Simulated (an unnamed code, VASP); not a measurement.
This is a calculation of Hf for the unnamed code.

Contents of input.yaml:

```yaml
crystal:
  lattice:
    - [3.1534960552, 0.0, 0.0]
    - [-1.5767480276, 2.7310076946, 0.0]
    - [0.0, 0.0, 4.9894429718]
  atoms:
    - { symbol: Hf, position: [0.6666666667, 0.3333333333, 0.75] }
    - { symbol: Hf, position: [0.3333333333, 0.6666666667, 0.25] }
hamiltonian:
  xc: b3lyp5
  pseudopotentials: { kind: paw }
kpoints:
  mp_grid: { grid: [5, 5, 3] }
scf:
  occupations: { method: fermi_dirac, width: 0.05 }
output:
  forces: true
  stress: true
  eigenvalues: true
```

Potentials or basis: unnamed-code PAW.

Command:

```console
$ dft run input.yaml --threads 2 --pin off --max-ram 5632MiB --backend cpu --events-out ev --progress --plain --runs-dir out
```

Problem. Translate it to VASP 6.6.1. Potentials there: VASP PAW PBE potentials, release 64 (Hf_pv).

Solution. As run (the cutoff follows the program's own potentials):

POSCAR

```
Hf
1.0
    3.1534960552      0.0000000000      0.0000000000
   -1.5767480276      2.7310076946      0.0000000000
    0.0000000000      0.0000000000      4.9894429718
Hf
2
Direct
    0.6666666667      0.3333333333      0.7500000000
    0.3333333333      0.6666666667      0.2500000000
```

File INCAR.step1:

```
SYSTEM = Hf
ALGO = Normal
EDIFF = 1E-5
ENCUT = 520
GGA = PE
ISIF = 2
ISMEAR = -1
LASPH = .TRUE.
LREAL = .FALSE.
LWAVE = .TRUE.
NBANDS = 17
NELM = 100
PREC = Accurate
SIGMA = 0.05
```

INCAR.step2

```
SYSTEM = Hf
AEXX = 0.2
AGGAC = 0.81
AGGAX = 0.72
ALDAC = 0.19
ALGO = Normal
EDIFF = 1E-6
ENCUT = 520
GGA = B5
ISIF = 2
ISMEAR = -1
ISTART = 1
LASPH = .TRUE.
LCHARG = .TRUE.
LELF = .TRUE.
LHFCALC = .TRUE.
LREAL = .FALSE.
LVHAR = .TRUE.
LWAVE = .FALSE.
NBANDS = 17
NELM = 100
PREC = Accurate
PRECFOCK = Normal
SIGMA = 0.05
```

File KPOINTS:

```
k-points
0
G
  5 5 3
  0 0 0
```

Potentials or basis: VASP PAW PBE potentials, release 64 (Hf_pv).

Command:

```console
$ cat potpaw_PBE.64/Hf_pv/POTCAR > POTCAR
$ cp INCAR.step1 INCAR
$ mpirun -np 1 vasp_std > vasp.out
$ cp INCAR.step2 INCAR
$ mpirun -np 1 vasp_std > vasp.out
```

Both were run:

|  | VASP | unnamed code | unnamed code less VASP |
| --- | --- | --- | --- |
| gap on the k mesh at the Fermi level (eV) | none | none | - |
| pressure (GPa) | 6.2 | 7.7 | +1.47 |
| traceless stress, the component that is largest in VASP (GPa) | -3.68 | -3.71 | -0.025 |

VASP's potentials were made for PBE, not for B3LYP5. A gap of «none» marks a metal or a gap that the smearing closes. VASP's potentials hold 20 valence electrons a cell and the unnamed code's 52, so a difference there can come from the potentials and not from the codes.

The k mesh is coarse, so the values compare programs but aren't converged. Neither program's run includes spin-orbit coupling.

Cost of the runs:

|  | unnamed code | VASP |
| --- | --- | --- |
| wall time | 16 s | not given |
| run on | 2 threads | 1 core |
| processor | Arm Neoverse V2 | Intel Xeon Platinum 8259CL (Skylake/Cascade Lake) |
| launch command | `dft run input.yaml --threads 2 --pin off --max-ram 5632MiB --backend cpu --events-out ev --progress --plain --runs-dir out` | `mpirun -np 1 vasp_std > vasp.out` |

Each time is that of a single run on a host shared with other jobs, which can slow it. A time includes anything else that the run computed. The unnamed code was a development build.
